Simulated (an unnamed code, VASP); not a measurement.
This is a calculation of SnTe3 for the unnamed code.

Contents of input.yaml:

```yaml
crystal:
  lattice:
    - [0.0, 3.861219, 3.861219]
    - [3.861219, 0.0, 3.861219]
    - [3.861219, 3.861219, 0.0]
  atoms:
    - { symbol: Te, position: [0.5, 0.5, 0.5] }
    - { symbol: Te, position: [0.75, 0.75, 0.75] }
    - { symbol: Te, position: [0.25, 0.25, 0.25] }
    - { symbol: Sn, position: [0.0, 0.0, 0.0] }
hamiltonian:
  xc: { exchange: r2scan, correlation: r2scan, exx: { coeff: 0.15 } }
  pseudopotentials: { kind: paw }
kpoints:
  mp_grid: { grid: [4, 4, 4] }
scf:
  occupations: { method: fermi_dirac, width: 0.05 }
output:
  forces: true
  stress: true
  eigenvalues: true
```

Potentials or basis: unnamed-code PAW.

Run with:

```console
$ dft run input.yaml --threads 2 --pin off --max-ram 5632MiB --backend cpu --events-out ev --progress --plain --runs-dir out
```

Translate it to VASP 6.6.1. Potentials there: VASP PAW PBE potentials, release 64 (Te, Sn_d).

As run (the cutoff follows the program's own potentials):

POSCAR

```
SnTe3
1.0
    0.0000000000      3.8612190000      3.8612190000
    3.8612190000      0.0000000000      3.8612190000
    3.8612190000      3.8612190000      0.0000000000
Te Sn
3 1
Direct
    0.5000000000      0.5000000000      0.5000000000
    0.7500000000      0.7500000000      0.7500000000
    0.2500000000      0.2500000000      0.2500000000
    0.0000000000      0.0000000000      0.0000000000
```

Contents of INCAR.step1:

```
SYSTEM = SnTe3
PREC = Accurate ; ENCUT = 520
EDIFF = 1E-5 ; ISMEAR = -1
SIGMA = 0.05 ; LREAL = .FALSE.
LASPH = .TRUE. ; NELM = 80
ALGO = Normal ; ISIF = 2
LWAVE = .TRUE. ; LCHARG = .FALSE.
GGA = PE ; NBANDS = 24
```

INCAR.step2

```
SYSTEM = SnTe3
PREC = Accurate ; ENCUT = 520
EDIFF = 1E-7 ; ISMEAR = -1
SIGMA = 0.05 ; LREAL = .FALSE.
LASPH = .TRUE. ; NELM = 80
ALGO = Normal ; ISIF = 2
LWAVE = .FALSE. ; LCHARG = .FALSE.
METAGGA = R2SCAN ; LHFCALC = .TRUE.
AEXX = 0.15 ; LMIXTAU = .TRUE.
PRECFOCK = Normal ; ISTART = 1
NBANDS = 24
```

KPOINTS

```
regular mesh
0
G
  4 4 4
  0 0 0
```

Potentials or basis: VASP PAW PBE potentials, release 64 (Te, Sn_d).

The run is started by

```console
$ cat potpaw_PBE.64/Te/POTCAR potpaw_PBE.64/Sn_d/POTCAR > POTCAR
$ cp INCAR.step1 INCAR
$ mpirun -np 1 vasp_std > vasp.out
$ cp INCAR.step2 INCAR
$ mpirun -np 1 vasp_std > vasp.out
```

Both were run:

|  | VASP | unnamed code | unnamed code less VASP |
| --- | --- | --- | --- |
| gap on the k mesh at the Fermi level (eV) | none | none | - |
| pressure (GPa) | -1.2 | -0.3 | +0.85 |

VASP's potentials were made for PBE, not for r2SCAN-based global hybrid. A gap of «none» marks a metal or a gap that the smearing closes. With one functional, cell and mesh, what is left measures potentials, basis and numerics. VASP's potentials hold 32 valence electrons a cell and the unnamed code's 62, so a difference there can come from the potentials and not from the codes.

Spin-orbit coupling is off throughout.

Time and hardware:

- unnamed code: 175 s of wall time on 2 threads of an Arm Neoverse V1, started by `dft run input.yaml --threads 2 --pin off --max-ram 5632MiB --backend cpu --events-out ev --progress --plain --runs-dir out`.

Each run was timed once on a host shared with other jobs, which can slow it. A run may also have computed things that aren't shown. The unnamed code was a development build. These times show the scale of the cost.
